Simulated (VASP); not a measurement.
# BaCaF4 (P4/mmm) in VASP: further runs

BaCaF4 is run at these levels: HSE06, PBE0; tasks: single point.

Everything below comes from runs of VASP 6.6.1. Logs are shortened: lines on timing, memory, paths and dates and some standing lists are left out, and cuts for length are marked.

## Step 1: The cell of the first run

It takes space group P4/mmm (No. 123, tetragonal). The conventional cell has a = 4.071 Å, b = 4.071 Å, c = 5.965 Å, α = 90.00°, β = 90.00°, γ = 90.00°. Within 3.5 Å of Ba (site symmetry 4/mmm) lie 8 F at 2.62 Å. Within 3.4 Å of F (site symmetry 2mm) lie 2 Ca at 2.43 Å and 2 Ba at 2.62 Å and 6 F at 2.66 to 3.31 Å. Within 3.2 Å of Ca (site symmetry 4/mmm) lie 8 F at 2.43 Å.

## Step 2: Single point, HSE06

POSCAR reads:

```
BaCaF4
1.0
    4.0706559646      0.0000000000      0.0000000000
    0.0000000000      4.0706559646      0.0000000000
    0.0000000000      0.0000000000      5.9647005680
Ba F Ca
1 4 1
Direct
    0.0000000000      0.0000000000      0.0000000000
    0.0000000000      0.5000000000      0.7227238450
    0.0000000000      0.5000000000      0.2772761550
    0.5000000000      0.0000000000      0.2772761550
    0.5000000000      0.0000000000      0.7227238450
    0.5000000000      0.5000000000      0.5000000000
```

INCAR.step1 reads:

```
SYSTEM = BaCaF4
ALGO = Normal ; EDIFF = 1E-5
ENCUT = 520 ; GGA = PE
ISIF = 2 ; ISMEAR = 0
KPAR = 4 ; LASPH = .TRUE.
LREAL = .FALSE. ; LWAVE = .TRUE.
NBANDS = 33 ; NELM = 60
PREC = Accurate ; SIGMA = 0.01
```

INCAR.step2 reads:

```
SYSTEM = BaCaF4
ALGO = Normal ; EDIFF = 1E-6
ENCUT = 520 ; GGA = PE
HFSCREEN = 0.2079 ; ISIF = 2
ISMEAR = 0 ; ISTART = 1
KPAR = 4 ; LASPH = .TRUE.
LCHARG = .TRUE. ; LHFCALC = .TRUE.
LREAL = .FALSE. ; LVHAR = .TRUE.
LWAVE = .FALSE. ; NBANDS = 33
NELM = 60 ; PREC = Accurate
PRECFOCK = Fast ; SIGMA = 0.01
```

KPOINTS reads:

```
k-points
0
G
  4 4 4
  0 0 0
```

Potentials or basis: VASP PAW PBE potentials, release 64 (Ba_sv, F, Ca_sv).

Launch:

```console
cat potpaw_PBE.64/Ba_sv/POTCAR potpaw_PBE.64/F/POTCAR potpaw_PBE.64/Ca_sv/POTCAR > POTCAR
cp INCAR.step1 INCAR
mpirun -np 4 vasp_std > vasp.out
cp INCAR.step2 INCAR
mpirun -np 4 vasp_std > vasp.out
```

OUTCAR:

```text
SYSTEM = BaCaF4
   EDIFF = 1E-6
   ENCUT = 520
   GGA = PE
   HFSCREEN = 0.2079
   ISIF = 2
   ISMEAR = 0
   ISTART = 1
   LASPH = .TRUE.
   LHFCALC = .TRUE.
   LREAL = .FALSE.
   NELM = 60
   PREC = Accurate
   PRECFOCK = Fast

 ion  position               nearest neighbor table
   1  0.000  0.000  0.000-   2 2.62   3 2.62   4 2.62   5 2.62   2 2.62   3 2.62   4 2.62   5 2.62

   2  0.000  0.500  0.723-   6 2.43   6 2.43   1 2.62   1 2.62
   3  0.000  0.500  0.277-   6 2.43   6 2.43   1 2.62   1 2.62
   4  0.500  0.000  0.277-   6 2.43   6 2.43   1 2.62   1 2.62
   5  0.500  0.000  0.723-   6 2.43   6 2.43   1 2.62   1 2.62
   6  0.500  0.500  0.500-   2 2.43   3 2.43   4 2.43   5 2.43   4 2.43   5 2.43   2 2.43   3 2.43

  LATTYP: Found a simple tetragonal cell.
 ALAT       =     4.0706559646
 C/A-ratio  =     1.4652922330

  Lattice vectors:

 A1 = (   4.0706559646,   0.0000000000,   0.0000000000)
 A2 = (   0.0000000000,   4.0706559646,   0.0000000000)
 A3 = (   0.0000000000,   0.0000000000,   5.9647005680)

Analysis of symmetry for initial positions (statically):
=====================================================================
 Subroutine PRICEL returns:
 Original cell was already a primitive cell.

 Routine SETGRP: Setting up the symmetry group for a
 simple tetragonal supercell.

 Subroutine GETGRP returns: Found 16 space group operations
 (whereof 16 operations were pure point group operations)
 out of a pool of 16 trial point group operations.

The static configuration has the point symmetry D_4h.

Analysis of symmetry for dynamics (positions and initial velocities):
=====================================================================
 Subroutine PRICEL returns:
 Original cell was already a primitive cell.

 Routine SETGRP: Setting up the symmetry group for a
 simple tetragonal supercell.

 Subroutine GETGRP returns: Found 16 space group operations
 (whereof 16 operations were pure point group operations)
 out of a pool of 16 trial point group operations.

The dynamic configuration has the point symmetry D_4h.

 Subroutine INISYM returns: Found 16 space group operations
 (whereof 16 operations are pure point group operations),
 and found     1 'primitive' translations

----------------------------------------------------------------------------------------

                                     Primitive cell

  volume of cell :      98.8365

  direct lattice vectors                    reciprocal lattice vectors
     4.070655965  0.000000000  0.000000000     0.245660652  0.000000000  0.000000000
     0.000000000  4.070655965  0.000000000     0.000000000  0.245660652  0.000000000
     0.000000000  0.000000000  5.964700568     0.000000000  0.000000000  0.167653009

  length of vectors
     4.070655965  4.070655965  5.964700568     0.245660652  0.245660652  0.167653009

  position of ions in fractional coordinates (direct lattice)
     0.000000000  0.000000000  0.000000000
     0.000000000  0.500000000  0.722723845
     0.000000000  0.500000000  0.277276155
     0.500000000  0.000000000  0.277276155
     0.500000000  0.000000000  0.722723845
     0.500000000  0.500000000  0.500000000

  ion indices of the primitive-cell ions
   primitive index   ion index
                 1           1
                 2           2
                 3           3
                 4           4
                 5           5
                 6           6

----------------------------------------------------------------------------------------

 KPOINTS: k-points

Automatic generation of k-mesh.
 Grid dimensions read from file:
 generate k-points for:    4    4    4

 Generating k-lattice:

  Cartesian coordinates                     Fractional coordinates (reciprocal lattice)
     0.061415163  0.000000000  0.000000000     0.250000000  0.000000000  0.000000000
     0.000000000  0.061415163  0.000000000     0.000000000  0.250000000  0.000000000
     0.000000000  0.000000000  0.041913252     0.000000000  0.000000000  0.250000000

  Length of vectors
     0.061415163  0.061415163  0.041913252

  Shift w.r.t. Gamma in fractional coordinates (k-lattice)
     0.000000000  0.000000000  0.000000000

 Subroutine IBZKPT returns following result:
 ===========================================

 Found     18 irreducible k-points:

 Following reciprocal coordinates:
            Coordinates               Weight
  0.000000  0.000000  0.000000      1.000000
  0.250000  0.000000  0.000000      4.000000
  0.500000  0.000000  0.000000      2.000000
  0.250000  0.250000  0.000000      4.000000
  0.500000  0.250000  0.000000      4.000000
  0.500000  0.500000  0.000000      1.000000
[... 10 lines left out ...]
  0.500000  0.250000  0.500000      4.000000
  0.500000  0.500000  0.500000      1.000000
   k-points           NKPTS =     18   k-points in BZ     NKDIM =     64   number of bands    NBANDS=     33
   number of dos      NEDOS =    301   number of ions     NIONS =      6
   total plane-waves  NPLWV =  43200
   dimension x,y,z NGX =    30 NGY =   30 NGZ =   48
   dimension x,y,z NGXF=    60 NGYF=   60 NGZF=   96
   ions per type =               1   4   1
   NGX,Y,Z   is equivalent  to a cutoff of  12.25, 12.25, 13.38 a.u.
   NGXF,Y,Z  is equivalent  to a cutoff of  24.50, 24.50, 26.76 a.u.
 SYSTEM =  BaCaF4
   PREC   = accura    normal or accurate (medium, high low for compatibility)
   ISTART =      1    job   : 0-new  1-cont  2-samecut
   ICHARG =      0    charge: 1-file 2-atom 10-const
   ISPIN  =      1    spin polarized calculation?
   LNONCOLLINEAR =      F non collinear calculations
   LSORBIT =      F    spin-orbit coupling
   LASPH  =      T    aspherical Exc in radial PAW
   ENCUT  =  520.0 eV  38.22 Ry    6.18 a.u.   7.57  7.57 11.09*2*pi/ulx,y,z
   NELM   =     60;   NELMIN=  2; NELMDL=  0     # of ELM steps
   EDIFF  = 0.1E-05   stopping-criterion for ELM
   LREAL  =      F    real-space projection
   EDIFFG = 0.1E-04   stopping-criterion for IOM
   NSW    =      0    number of steps for IOM
   IBRION =     -1    ionic relax: 0-MD 1-quasi-New 2-CG
   NFREE  =      0    steps in history (QN), initial steepest desc. (CG)
   ISIF   =      2    stress and relaxation
   ISYM   =      3    0-nonsym 1-usesym 2-fastsym
   POTIM  = 0.5000    time-step for ionic-motion
   TEBEG  =    0.0;   TEEND  =   0.0 temperature during run
   PSTRESS=    0.0 pullay stress
   NELECT =      48.0000    total number of electrons
   NUPDOWN=      -1.0000    fix difference up-down
   EMIN   =  10.00;   EMAX   =-10.00  energy-range for DOS
   EFERMI =   0.00;   METHOD = LEGACY
   ISMEAR =     0;   SIGMA  =   0.01  broadening in eV -4-tet -1-fermi 0-gaus
   EFERMI_NEDOS =   21; number of points for ismear=-14 and -15
   IALGO  =     38    algorithm
   IMIX   =      1    mixing-type and parameters
     AMIX     =   0.40;   BMIX     =  1.00
     AMIX_MAG =   1.60;   BMIX_MAG =  1.00
  volume/ion in A,a.u.               =      16.47       111.16
  Fermi-wavevector in a.u.,A,eV,Ry     =   1.286815  2.431728 22.529788  1.655893
  Thomas-Fermi vector in A             =   2.418867
   LORBIT       =      0    0 simple, 1 ext, 2 COOP (PROOUT), +10 PAW based schemes
   GGA     = PE    functional components
   LHFCALC =     T    Hartree Fock is set to
   PRECFOCK=fast      Normal, Fast or Accurate (Low or Medium for compatibility)
   ENCUT4O =  -1.0   cutoff for four orbital integrals eV
   NKREDX  =     1    reduce k-point grid by
   NKREDY  =     1    reduce k-point grid by
   NKREDZ  =     1    reduce k-point grid by
   AEXX    =    0.2500 exact exchange contribution
   HFSCREEN=    0.2079 screening length (either q_TF or 0.3 A-1)
   HFSCREENC=   0.2079 screening length for correlation (either q_TF or 0.3 A-1)
   ENCUTFOCK=  -1.0 apply spherical cutoff to Coloumb kernel
   IVDW    =     0    specifies the selected vdW correction
   LEPSILON=     F    determine dielectric tensor
   LRPA    =     F    only Hartree local field effects (RPA)
 non-spin polarized calculation
 Gauss-broadening in eV      SIGMA  =   0.01
  energy-cutoff  :      520.00
  volume of cell :       98.84
 maximum number of plane-waves:      2681
  NGX = 18; NGY = 18; NGZ = 28

 number of electron      47.9999989 magnetization

 Free energy of the ion-electron system (eV)
  ---------------------------------------------------
  ext. energy  EPLUGINS =         0.00000000
  ---------------------------------------------------
  free energy    TOTEN  =       -40.58286390 eV

  energy without entropy =      -40.58286390  energy(sigma->0) =      -40.58286390

 E-fermi :  -2.7305     XC(G=0):  -7.5486

 val. band max:       -2.8717381436   @ k =   0.5000   0.0000   0.0000
 cond. band min:       5.2731036827   @ k =   0.0000   0.0000   0.0000
 fundamental gap:      8.1448418263
 Fermi energy:        -2.7304774116

 k-point     1 :       0.0000    0.0000    0.0000
  band No.  band energies     occupation
      1     -41.4359      2.00000
      2     -27.0008      2.00000
      3     -24.3457      2.00000
      4     -23.9101      2.00000
      5     -23.8772      2.00000
      6     -23.6848      2.00000
[... 25 lines left out ...]
     32      10.2690      0.00000
     33      10.4257      0.00000

 k-point     2 :       0.2500    0.0000    0.0000
  band No.  band energies     occupation
      1     -41.4329      2.00000
      2     -26.9153      2.00000
      3     -24.2318      2.00000
      4     -24.0331      2.00000
      5     -23.9938      2.00000
      6     -23.7558      2.00000
[... 25 lines left out ...]
     32      10.2172      0.00000
     33      10.4383      0.00000
[... 538 lines left out ...]
     32       9.8200      0.00000
     33      10.4699      0.00000

 k-point    18 :       0.5000    0.5000    0.5000
  band No.  band energies     occupation
      1     -41.4237      2.00000
      2     -26.6202      2.00000
      3     -24.2921      2.00000
      4     -24.2921      2.00000
      5     -23.9845      2.00000
      6     -23.9845      2.00000
[... 25 lines left out ...]
     32      10.0881      0.00000
     33      10.2171      0.00000

------------------------ aborting loop because EDIFF is reached ----------------------------------------

  FORCE on cell =-STRESS in cart. coord.  units (eV):
  Direction    XX          YY          ZZ          XY          YZ          ZX
  --------------------------------------------------------------------------------------
  -------------------------------------------------------------------------------------
  Total        1.0422225      1.0422225      0.9576396      0.0000000     -0.0000000      0.0000000
  in kB       16.8948202     16.8948202     15.5236996      0.0000000     -0.0000000      0.0000000
  external PRESSURE =      16.4377800 kB  Pullay stress =       0.0000000 kB

 VOLUME and BASIS-vectors are now :
 -----------------------------------------------------------------------------
  energy-cutoff  :      520.00
  volume of cell :       98.84
      direct lattice vectors                 reciprocal lattice vectors
     4.070655965  0.000000000  0.000000000     0.245660652  0.000000000  0.000000000
     0.000000000  4.070655965  0.000000000     0.000000000  0.245660652  0.000000000
     0.000000000  0.000000000  5.964700568     0.000000000  0.000000000  0.167653009

 POSITION                                       TOTAL-FORCE (eV/Angst)
 -----------------------------------------------------------------------------------
      0.00000      0.00000      0.00000         0.000000     -0.000000      0.000000
      0.00000      2.03533      4.31083        -0.000000     -0.000000      0.018074
      0.00000      2.03533      1.65387         0.000000     -0.000000     -0.018074
      2.03533      0.00000      1.65387        -0.000000      0.000000     -0.018074
      2.03533      0.00000      4.31083         0.000000      0.000000      0.018074
      2.03533      2.03533      2.98235         0.000000     -0.000000      0.000000
 -----------------------------------------------------------------------------------
    total drift:                                0.000001     -0.000000      0.000001

  FREE ENERGIE OF THE ION-ELECTRON SYSTEM (eV)
  ---------------------------------------------------
  free  energy   TOTEN  =       -40.5828639024 eV

  energy  without entropy=      -40.5828639024  energy(sigma->0) =      -40.58286390
```

Run time: 26 min. Hardware: 4 MPI ranks of Intel Xeon Platinum 8488C (Sapphire Rapids), shared host; peak memory 0.36 GiB.

Results:

| Quantity | Value |
| --- | --- |
| Free energy | -40.5829 eV |
| Pressure | 1.6 GPa |
| Largest force | 0.018 eV/Å |
| Band gap on the k mesh | 8.14 eV (least direct gap 8.41 eV) |

Forces in eV/Å, atoms in the order of the input:
```
Ba   0.000  0.000  0.000
F    0.000  0.000  0.018
F    0.000  0.000 -0.018
F    0.000  0.000 -0.018
F    0.000  0.000  0.018
Ca   0.000  0.000  0.000
```

Levels at points of the mesh, in eV from the valence-band top:
| k point | band 20 | band 21 | band 22 | band 23 | band 24 | band 25 | band 26 | band 27 | band 28 | band 29 |
| --- | --- | --- | --- | --- | --- | --- | --- | --- | --- | --- |
| (0.00, 0.00, 0.00) | -0.52 | -0.33 | -0.33 | -0.31 | -0.27 | 8.14 | 9.84 | 10.83 | 11.22 | 11.43 |
| (0.50, 0.00, 0.00) | -1.14 | -0.74 | -0.69 | -0.53 | 0.00 | 10.11 | 10.71 | 11.10 | 11.11 | 11.60 |
| (0.50, 0.50, 0.00) | -0.61 | -0.48 | -0.44 | -0.26 | -0.20 | 8.40 | 10.57 | 11.45 | 11.45 | 12.12 |
| (0.00, 0.00, 0.50) | -0.98 | -0.50 | -0.50 | -0.19 | -0.19 | 8.77 | 10.82 | 11.03 | 11.54 | 11.69 |
| (0.50, 0.00, 0.50) | -1.05 | -0.86 | -0.41 | -0.40 | -0.10 | 10.75 | 11.03 | 11.13 | 11.33 | 11.60 |
| (0.50, 0.50, 0.50) | -0.33 | -0.32 | -0.29 | -0.17 | -0.17 | 8.64 | 10.74 | 11.46 | 11.93 | 11.93 |

Caveat: the PAW data sets were made with another functional, which shifts forces and pressure a little; spin-orbit coupling is left out, which moves the levels of the heavy elements. A k mesh can miss the band edges.

## Step 3: Single point, PBE0

POSCAR is that of step 2.

INCAR.step1 reads:

```
SYSTEM = BaCaF4
  PREC = Accurate
  ENCUT = 520
  EDIFF = 1E-5
  ISMEAR = 0
  SIGMA = 0.01
  LREAL = .FALSE.
  LASPH = .TRUE.
  NELM = 100
  ALGO = Normal
  ISIF = 2
  LWAVE = .TRUE.
  NBANDS = 33
  GGA = PE
  KPAR = 4
```

INCAR.step2 reads:

```
SYSTEM = BaCaF4
  PREC = Accurate
  ENCUT = 520
  EDIFF = 1E-6
  ISMEAR = 0
  SIGMA = 0.01
  LREAL = .FALSE.
  LASPH = .TRUE.
  NELM = 100
  ALGO = Normal
  ISIF = 2
  LWAVE = .FALSE.
  LCHARG = .TRUE.
  GGA = PE
  LHFCALC = .TRUE.
  AEXX = 0.25
  PRECFOCK = Fast
  LVHAR = .TRUE.
  NBANDS = 33
  ISTART = 1
  KPAR = 4
```

KPOINTS reads:

```
regular mesh
0
G
  4 4 4
  0 0 0
```

Potentials or basis: VASP PAW PBE potentials, release 64 (Ba_sv, F, Ca_sv).

Launch:

```console
cat potpaw_PBE.64/Ba_sv/POTCAR potpaw_PBE.64/F/POTCAR potpaw_PBE.64/Ca_sv/POTCAR > POTCAR
cp INCAR.step1 INCAR
mpirun -np 4 vasp_std > vasp.out
cp INCAR.step2 INCAR
mpirun -np 4 vasp_std > vasp.out
```

It took 27 min on 4 MPI ranks of Intel Xeon Platinum 8488C (Sapphire Rapids), shared host; peak memory 0.27 GiB.

The run converged. Its results:

- Free energy: -42.0390 eV
- Pressure: 1.5 GPa
- Largest force: 0.015 eV/Å
- Band gap on the k mesh: 8.92 eV (least direct gap 9.19 eV)

Forces on the atoms (eV/Å):
```
Ba   0.000  0.000  0.000
F    0.000  0.000  0.015
F    0.000  0.000 -0.015
F    0.000  0.000 -0.015
F    0.000  0.000  0.015
Ca   0.000  0.000  0.000
```

Stress tensor (GPa, compression positive):
```
1.55 0.00 0.00
0.00 1.55 0.00
0.00 0.00 1.41
```

Levels at points of the mesh, in eV from the valence-band top:
| k point | band 20 | band 21 | band 22 | band 23 | band 24 | band 25 | band 26 | band 27 | band 28 | band 29 |
| --- | --- | --- | --- | --- | --- | --- | --- | --- | --- | --- |
| (0.00, 0.00, 0.00) | -0.53 | -0.33 | -0.33 | -0.32 | -0.27 | 8.92 | 10.62 | 11.61 | 12.02 | 12.23 |
| (0.50, 0.00, 0.00) | -1.14 | -0.74 | -0.69 | -0.53 | 0.00 | 10.90 | 11.50 | 11.88 | 11.91 | 12.41 |
| (0.50, 0.50, 0.00) | -0.62 | -0.48 | -0.44 | -0.27 | -0.20 | 9.19 | 11.37 | 12.25 | 12.25 | 12.93 |
| (0.00, 0.00, 0.50) | -0.99 | -0.50 | -0.50 | -0.19 | -0.19 | 9.55 | 11.61 | 11.82 | 12.33 | 12.49 |
| (0.50, 0.00, 0.50) | -1.06 | -0.87 | -0.41 | -0.40 | -0.10 | 11.54 | 11.83 | 11.92 | 12.12 | 12.41 |
| (0.50, 0.50, 0.50) | -0.33 | -0.32 | -0.30 | -0.17 | -0.17 | 9.43 | 11.54 | 12.27 | 12.73 | 12.73 |

Caveat: the PAW data sets were made with another functional, which shifts forces and pressure a little; spin-orbit coupling is left out, which moves the levels of the heavy elements. A k mesh can miss the band edges.
